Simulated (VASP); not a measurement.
# CO in VASP: a series of runs

CO is run at these levels: r2SCAN+D3(BJ); tasks: single point.

All numbers are computed with VASP 6.6.1; they aren't measurements. Logs are shortened: lines on timing, memory, paths and dates and some standing lists are left out, and cuts for length are marked.

## Step 1: The cell of the first run

The cell holds a disordered packing, 16 atoms: a = 7.742 Å, b = 7.742 Å, c = 7.742 Å, α = 90.00°, β = 90.00°, γ = 90.00°.

## Step 2: Single point, r2SCAN+D3(BJ)

Contents of POSCAR:

```
CO
1.0
    7.7417530000      0.0000000000      0.0000000000
    0.0000000000      7.7417530000      0.0000000000
    0.0000000000      0.0000000000      7.7417530000
O C
8 8
Direct
    0.7771620840      0.7580296505      0.5277913597
    0.9987393522      0.5275118506      0.9301906711
    0.2180107746      1.0343303915      0.5950425391
    0.1020546942      0.1181446314      0.1507021090
    0.2580098603      0.4819906416      0.3071853262
    0.6818792681      0.4409538707      0.2057013666
    0.6442219541      0.8196398595      0.9913150794
    0.7850456308      0.2239767565      0.5814683494
    0.8507554542      0.8015673406      0.4100863902
    1.0808359250      0.6352433782      0.8769189379
    0.2820287576      0.9196013246      0.5325375805
    0.0156237639      0.0842277955      0.0386122830
    0.1601734644      0.4853517749      0.4147671980
    0.6459410532      0.3087655093      0.1567498844
    0.5826006175      0.9085897929      0.8940194465
    0.7084393457      0.3104149318      0.6700053790
```

Contents of INCAR.step1:

```
  ALGO = Normal
  EDIFF = 1E-4
  ENCUT = 520
  GGA = PE
  ISMEAR = -1
  LASPH = T
  LCHARG = F
  LREAL = Auto
  LWAVE = T
  NBANDS = 54
  NELM = 100
  PREC = Accurate
  SIGMA = 0.05
```

Contents of INCAR.step2:

```
  ALGO = Normal
  EDIFF = 1E-7
  ENCUT = 520
  ISIF = 2
  ISMEAR = -1
  ISTART = 1
  IVDW = 12
  LASPH = T
  LCHARG = F
  LMIXTAU = T
  LREAL = Auto
  LWAVE = F
  METAGGA = R2SCAN
  NBANDS = 54
  NELM = 100
  PREC = Accurate
  SIGMA = 0.05
  VDW_A1 = 0.49484001
  VDW_A2 = 5.73083694
  VDW_S6 = 1.0
  VDW_S8 = 0.78981345
```

Contents of KPOINTS:

```
k-points
0
Gamma
  1 1 1
```

Potentials or basis: VASP PAW PBE potentials, release 64 (O, C).

Started as:

```bash
> cat potpaw_PBE.64/O/POTCAR potpaw_PBE.64/C/POTCAR > POTCAR
> cp INCAR.step1 INCAR
> mpirun -np 1 vasp_gam > vasp.out
> cp INCAR.step2 INCAR
> mpirun -np 1 vasp_gam > vasp.out
```

OUTCAR:

```text
EDIFF = 1E-7
   ENCUT = 520
   ISIF = 2
   ISMEAR = -1
   ISTART = 1
   IVDW = 12
   LASPH = T
   LREAL = Auto
   METAGGA = R2SCAN
   NELM = 100
   PREC = Accurate
 IVDW          = 12

 ion  position               nearest neighbor table
   1  0.777  0.758  0.528-   9 1.13
   2  0.999  0.528  0.930-  10 1.13
   3  0.218  0.034  0.595-  11 1.13
   4  0.102  0.118  0.151-  12 1.13
   5  0.258  0.482  0.307-  13 1.13
   6  0.682  0.441  0.206-  14 1.13
[... 8 lines left out ...]
  15  0.583  0.909  0.894-   7 1.13
  16  0.708  0.310  0.670-   8 1.13

  LATTYP: Found a simple cubic cell.
 ALAT       =     7.7417530000

  Lattice vectors:

 A1 = (   7.7417530000,   0.0000000000,   0.0000000000)
 A2 = (   0.0000000000,   7.7417530000,   0.0000000000)
 A3 = (   0.0000000000,   0.0000000000,   7.7417530000)

Analysis of symmetry for initial positions (statically):
=====================================================================
 Subroutine PRICEL returns:
 Original cell was already a primitive cell.

 Routine SETGRP: Setting up the symmetry group for a
 simple cubic supercell.

 Subroutine GETGRP returns: Found  1 space group operations
 (whereof  1 operations were pure point group operations)
 out of a pool of 48 trial point group operations.

The static configuration has the point symmetry C_1 .

Analysis of symmetry for dynamics (positions and initial velocities):
=====================================================================
 Subroutine PRICEL returns:
 Original cell was already a primitive cell.

 Routine SETGRP: Setting up the symmetry group for a
 simple cubic supercell.

 Subroutine GETGRP returns: Found  1 space group operations
 (whereof  1 operations were pure point group operations)
 out of a pool of 48 trial point group operations.

The dynamic configuration has the point symmetry C_1 .

 Subroutine INISYM returns: Found  1 space group operations
 (whereof  1 operations are pure point group operations),
 and found     1 'primitive' translations

----------------------------------------------------------------------------------------

                                     Primitive cell

  volume of cell :     463.9999

  direct lattice vectors                    reciprocal lattice vectors
     7.741753000  0.000000000  0.000000000     0.129169711  0.000000000  0.000000000
     0.000000000  7.741753000  0.000000000     0.000000000  0.129169711  0.000000000
     0.000000000  0.000000000  7.741753000     0.000000000  0.000000000  0.129169711

  length of vectors
     7.741753000  7.741753000  7.741753000     0.129169711  0.129169711  0.129169711

  position of ions in fractional coordinates (direct lattice)
     0.777162084  0.758029650  0.527791360
     0.998739352  0.527511851  0.930190671
     0.218010775  0.034330391  0.595042539
     0.102054694  0.118144631  0.150702109
     0.258009860  0.481990642  0.307185326
     0.681879268  0.440953871  0.205701367
[... 8 lines left out ...]
     0.582600617  0.908589793  0.894019447
     0.708439346  0.310414932  0.670005379

  ion indices of the primitive-cell ions
   primitive index   ion index
                 1           1
                 2           2
                 3           3
                 4           4
                 5           5
                 6           6
[... 8 lines left out ...]
                15          15
                16          16

----------------------------------------------------------------------------------------

 KPOINTS: k-points

Automatic generation of k-mesh.
 Grid dimensions read from file:
 generate k-points for:    1    1    1

 Generating k-lattice:

  Cartesian coordinates                     Fractional coordinates (reciprocal lattice)
     0.129169711  0.000000000  0.000000000     1.000000000  0.000000000  0.000000000
     0.000000000  0.129169711  0.000000000     0.000000000  1.000000000  0.000000000
     0.000000000  0.000000000  0.129169711     0.000000000  0.000000000  1.000000000

  Length of vectors
     0.129169711  0.129169711  0.129169711

  Shift w.r.t. Gamma in fractional coordinates (k-lattice)
     0.000000000  0.000000000  0.000000000

 Subroutine IBZKPT returns following result:
 ===========================================

 Found      1 irreducible k-points:

 Following reciprocal coordinates:
            Coordinates               Weight
  0.000000  0.000000  0.000000      1.000000
   k-points           NKPTS =      1   k-points in BZ     NKDIM =      1   number of bands    NBANDS=     54
   number of dos      NEDOS =    301   number of ions     NIONS =     16
   total plane-waves  NPLWV = 216000
   dimension x,y,z NGX =    60 NGY =   60 NGZ =   60
   dimension x,y,z NGXF=   120 NGYF=  120 NGZF=  120
   ions per type =               8   8
   NGX,Y,Z   is equivalent  to a cutoff of  12.88, 12.88, 12.88 a.u.
   NGXF,Y,Z  is equivalent  to a cutoff of  25.77, 25.77, 25.77 a.u.
 SYSTEM =  unknown system
   PREC   = accura    normal or accurate (medium, high low for compatibility)
   ISTART =      1    job   : 0-new  1-cont  2-samecut
   ICHARG =      0    charge: 1-file 2-atom 10-const
   ISPIN  =      1    spin polarized calculation?
   LNONCOLLINEAR =      F non collinear calculations
   LSORBIT =      F    spin-orbit coupling
   LASPH  =      T    aspherical Exc in radial PAW
   ENCUT  =  520.0 eV  38.22 Ry    6.18 a.u.  14.39 14.39 14.39*2*pi/ulx,y,z
   NELM   =    100;   NELMIN=  2; NELMDL=  0     # of ELM steps
   EDIFF  = 0.1E-06   stopping-criterion for ELM
   LREAL  =      T    real-space projection
   EDIFFG = 0.1E-05   stopping-criterion for IOM
   NSW    =      0    number of steps for IOM
   IBRION =     -1    ionic relax: 0-MD 1-quasi-New 2-CG
   NFREE  =      0    steps in history (QN), initial steepest desc. (CG)
   ISIF   =      2    stress and relaxation
   ISYM   =      2    0-nonsym 1-usesym 2-fastsym
   POTIM  = 0.5000    time-step for ionic-motion
   TEBEG  =    0.0;   TEEND  =   0.0 temperature during run
   PSTRESS=    0.0 pullay stress
   NELECT =      80.0000    total number of electrons
   NUPDOWN=      -1.0000    fix difference up-down
   EMIN   =  10.00;   EMAX   =-10.00  energy-range for DOS
   EFERMI =   0.00;   METHOD = LEGACY
   ISMEAR =    -1;   SIGMA  =   0.05  broadening in eV -4-tet -1-fermi 0-gaus
   EFERMI_NEDOS =   21; number of points for ismear=-14 and -15
   IALGO  =     38    algorithm
   IMIX   =      4    mixing-type and parameters
     AMIX     =   0.40;   BMIX     =  1.00
     AMIX_MAG =   1.60;   BMIX_MAG =  1.00
  volume/ion in A,a.u.               =      29.00       195.70
  Fermi-wavevector in a.u.,A,eV,Ry     =   0.911169  1.721859 11.295946  0.830229
  Thomas-Fermi vector in A             =   2.035417
   LORBIT       =      0    0 simple, 1 ext, 2 COOP (PROOUT), +10 PAW based schemes
   METAGGA = R2SCAN    functional components
   LHFCALC =     F    Hartree Fock is set to
   AEXX    =    0.0000 exact exchange contribution
   IVDW    =    12    specifies the selected vdW correction
   LEPSILON=     F    determine dielectric tensor
   LRPA    =     F    only Hartree local field effects (RPA)
 non-spin polarized calculation
  energy-cutoff  :      520.00
  volume of cell :      464.00
 maximum number of plane-waves:      6267
 NGX is ok and might be reduce to    60

 number of electron      80.0000016 magnetization

 Free energy of the ion-electron system (eV)
  ---------------------------------------------------
  ext. energy  EPLUGINS =         0.00000000
  ---------------------------------------------------
  free energy    TOTEN  =      -131.97802139 eV

  energy without entropy =     -131.97802139  energy(sigma->0) =     -131.97802139

 E-fermi :  -5.2268     XC(G=0):  -5.5147

 val. band max:       -6.5333385618   @ k =   0.0000   0.0000   0.0000
 cond. band min:       0.4142300734   @ k =   0.0000   0.0000   0.0000
 fundamental gap:      6.9475686353
 Fermi energy:        -5.2267973473

 k-point     1 :       0.0000    0.0000    0.0000
  band No.  band energies     occupation
      1     -28.3664      2.00000
      2     -28.3506      2.00000
      3     -28.3128      2.00000
      4     -28.3099      2.00000
      5     -28.2919      2.00000
      6     -28.2722      2.00000
[... 44 lines left out ...]
     51       1.1716      0.00000
     52       1.2343      0.00000
 [bands above 52 left out]

------------------------ aborting loop because EDIFF is reached ----------------------------------------

 Edisp (eV)   -0.38986

 E8    (eV) :    -0.0761

  FORCE on cell =-STRESS in cart. coord.  units (eV):
  Direction    XX          YY          ZZ          XY          YZ          ZX
  --------------------------------------------------------------------------------------
  -------------------------------------------------------------------------------------
  Total       1.61025     2.55237     2.61885     0.02014     0.39350    -0.97230
  in kB       5.56014     8.81326     9.04282     0.06954     1.35874    -3.35732
  external pressure =        7.81 kB  Pullay stress =        0.00 kB

 VOLUME and BASIS-vectors are now :
 -----------------------------------------------------------------------------
  energy-cutoff  :      520.00
  volume of cell :      464.00
      direct lattice vectors                 reciprocal lattice vectors
     7.741753000  0.000000000  0.000000000     0.129169711  0.000000000  0.000000000
     0.000000000  7.741753000  0.000000000     0.000000000  0.129169711  0.000000000
     0.000000000  0.000000000  7.741753000     0.000000000  0.000000000  0.129169711

 POSITION                                       TOTAL-FORCE (eV/Angst)
 -----------------------------------------------------------------------------------
      6.01660      5.86848      4.08603        -0.547857     -0.319033      0.874113
      7.73199      4.08387      7.20131        -0.572453     -0.764482      0.383679
      1.68779      0.26578      4.60667        -0.462929      0.841364      0.447001
      0.79008      0.91465      1.16670         0.620911      0.243258      0.801826
      1.99745      3.73145      2.37815         0.732308     -0.028015     -0.800451
      5.27894      3.41376      1.59249         0.274318      0.970353      0.360834
[... 8 lines left out ...]
      4.51035      7.03408      6.92128        -0.440581      0.632157     -0.689771
      5.48456      2.40316      5.18702        -0.558352      0.625843      0.651282
 -----------------------------------------------------------------------------------
    total drift:                               -0.002790     -0.031782      0.020565

  FREE ENERGIE OF THE ION-ELECTRON SYSTEM (eV)
  ---------------------------------------------------
  free  energy   TOTEN  =      -132.3678858589 eV

  energy  without entropy=     -132.3678858589  energy(sigma->0) =     -132.36788586
```

Run time: 4.1 min. Hardware: 1 thread of AMD EPYC 7R43 (Zen 3), shared host; peak memory 0.48 GiB.

Results:

```
Free energy                : -132.3679 eV
Pressure                   : 0.8 GPa
Largest force              : 1.086 eV/Å
Dispersion energy per atom : -0.024 eV
```

Forces in eV/Å, atoms in the order of the input:
```
O   -0.548 -0.319  0.874
O   -0.572 -0.764  0.384
O   -0.463  0.841  0.447
O    0.621  0.243  0.802
O    0.732 -0.028 -0.800
O    0.274  0.970  0.361
O    0.436 -0.643  0.688
O    0.553 -0.638 -0.638
C    0.544  0.324 -0.866
C    0.584  0.767 -0.375
C    0.458 -0.822 -0.459
C   -0.612 -0.244 -0.825
C   -0.730  0.029  0.804
C   -0.279 -0.974 -0.359
C   -0.441  0.632 -0.690
C   -0.558  0.626  0.651
```

Caveat: the k points lie up to 0.81 Å⁻¹ apart, too coarse for converged energies, forces and pressures; the PAW data sets were made with another functional, which shifts forces and pressure a little.

## Step 3: Single point, r2SCAN+D3(BJ)

Contents of POSCAR:

```
CO
1.0
    7.7417530000      0.0000000000      0.0000000000
    0.0000000000      7.7417530000      0.0000000000
    0.0000000000      0.0000000000      7.7417530000
O C
8 8
Direct
    0.7830267899      0.7127455500      0.5069781999
    0.9463489729      0.5408723321      0.9060480230
    0.2705330434      1.0806725557      0.6158036817
    0.1134368405      0.0335841249      0.1236541646
    0.2281007932      0.3958405803      0.3304677894
    0.6711270690      0.4595599989      0.1433137947
    0.6733229541      0.8668708495      0.9910804439
    0.6898437602      0.2629378643      0.5908868444
    0.8684983879      0.7697868945      0.4052183013
    1.0620979512      0.6074851523      0.8533209468
    0.2835533503      0.9277614514      0.6343653692
    0.0034359143      0.0224367789      0.0247747506
    0.1784221222      0.5113570531      0.4265054698
    0.6738525499      0.3145153301      0.1334581457
    0.6253751573      0.8398743799      0.8515384048
    0.5823745604      0.3712983351      0.5949686072
```

Contents of INCAR.step1:

```
ALGO = Normal
EDIFF = 1E-4
ENCUT = 520
GGA = PE
ISMEAR = -1
LASPH = True
LCHARG = False
LREAL = Auto
LWAVE = True
NBANDS = 54
NELM = 80
PREC = Accurate
SIGMA = 0.002
```

Contents of INCAR.step2:

```
ALGO = Normal
EDIFF = 1E-7
ENCUT = 520
ISIF = 2
ISMEAR = -1
ISTART = 1
IVDW = 12
LASPH = True
LCHARG = True
LELF = True
LMIXTAU = True
LREAL = Auto
LVHAR = True
LWAVE = False
METAGGA = R2SCAN
NBANDS = 54
NELM = 80
PREC = Accurate
SIGMA = 0.002
VDW_A1 = 0.49484001
VDW_A2 = 5.73083694
VDW_S6 = 1.0
VDW_S8 = 0.78981345
```

KPOINTS is that of step 2.

Potentials or basis: VASP PAW PBE potentials, release 64 (O, C).

Started as:

```bash
> cat potpaw_PBE.64/O/POTCAR potpaw_PBE.64/C/POTCAR > POTCAR
> cp INCAR.step1 INCAR
> mpirun -np 1 vasp_gam > vasp.out
> cp INCAR.step2 INCAR
> mpirun -np 1 vasp_gam > vasp.out
```

Wall time 4.4 min (1 thread of AMD EPYC 7R43 (Zen 3), shared host); peak memory 0.47 GiB.

The run converged. Its results:

```yaml
Free_energy: -131.3086 eV
Pressure: -2.3 GPa
Largest_force: 7.929 eV/Å
Dispersion_energy_per_atom: -0.024 eV
```

Forces on the atoms (eV/Å):
```
O   -1.147 -0.813  1.352
O   -2.485 -1.486  1.063
O    0.492 -5.751  0.739
O   -1.139 -0.122 -0.978
O   -2.458  5.770  4.721
O   -0.101  1.140  0.149
O   -1.139 -0.652 -2.702
O   -3.298  3.357  0.126
C    1.154  0.847 -1.441
C    2.547  1.464 -1.072
C   -0.518  5.796 -0.800
C    1.411  0.241  0.960
C    2.481 -5.823 -4.775
C   -0.013 -1.150 -0.080
C    0.904  0.571  2.810
C    3.308 -3.389 -0.070
```

Stress tensor (GPa, compression positive):
```
-0.54  2.57 -0.78
 2.57 -4.37 -1.85
-0.78 -1.85 -2.08
```

Levels at points of the mesh, in eV from the Fermi level:
```
           k point  band 37  band 38  band 39  band 40  band 41  band 42  band 43  band 44
(0.00, 0.00, 0.00)    -0.52    -0.30    -0.20    -0.08     6.14     6.21     6.42     6.51
```

Caveat: the k points lie up to 0.81 Å⁻¹ apart, too coarse for converged energies, forces and pressures; the atoms stand as in a frame of molecular dynamics; the PAW data sets were made with another functional, which shifts forces and pressure a little.
